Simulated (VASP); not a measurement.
A run of VASP 6.6.1 is set up as follows.

INCAR

```
SYSTEM = Ta2N
ALGO = Normal
DIPOL = 0.5 0.5 0.395
EDIFF = 1E-6
ENCUT = 520
GGA = PE
GGA_COMPAT = .FALSE.
IDIPOL = 3
ISIF = 2
ISMEAR = 0
IVDW = 12
LASPH = .TRUE.
LCHARG = .TRUE.
LDIPOL = .TRUE.
LELF = .TRUE.
LREAL = .FALSE.
LVACPOTAV = .TRUE.
LVHAR = .TRUE.
LWAVE = .FALSE.
NBANDS = 36
NELM = 120
NELMDL = -8
PREC = Accurate
SIGMA = 0.1
```

Contents of KPOINTS:

```
k-points
0
G
  12 12 1
  0 0 0
```

POSCAR

```
Ta2N
1.0
    3.0708588097      0.0000000000      0.0000000000
   -1.5354294049      2.6594417407      0.0000000000
    0.0000000000      0.0000000000     22.2140388663
Ta N
4 2
Direct
    0.3333333333      0.6666666667      0.3086795460
    0.6666666667      0.3333333333      0.2025745983
    0.0000000000      1.1666666667      0.5880983168
    0.3333333333      0.8333333333      0.4819933690
    0.0000000000      0.0000000000      0.2556270722
   -0.3333333333      0.5000000000      0.5350458429
```

Potentials or basis: VASP PAW PBE potentials, release 64 (Ta_pv, N).

The run is started by

```sh
$ cat potpaw_PBE.64/Ta_pv/POTCAR potpaw_PBE.64/N/POTCAR > POTCAR
$ mpirun -np 1 vasp_std > vasp.out
```

Q: What does it give for the dispersion energy per atom?

A: -0.347 eV.

Q: What does it give for the band gap on the k mesh?

A: Zero (bands 27 and 28 overlap by 1.76 eV).

Q: Predict the largest force.

A: 1.081 eV/Å.

Forces on the atoms (eV/Å):
```
Ta   0.078 -0.157  1.067
Ta  -0.012  0.022 -0.165
Ta   0.012 -0.022  0.165
Ta  -0.078  0.157 -1.067
N    0.008 -0.054  0.100
N   -0.008  0.054 -0.100
```

Caveat: the cell differs from its parent crystal (layers slid over each other); spin-orbit coupling is left out, which moves the levels of the heavy elements.

Cost: the PBE+D3(BJ) single point behind this (6 atoms in its input) needed 22 min of wall time on one MPI rank of virtual AMD Turin. The host was shared with other jobs, which can slow a run.
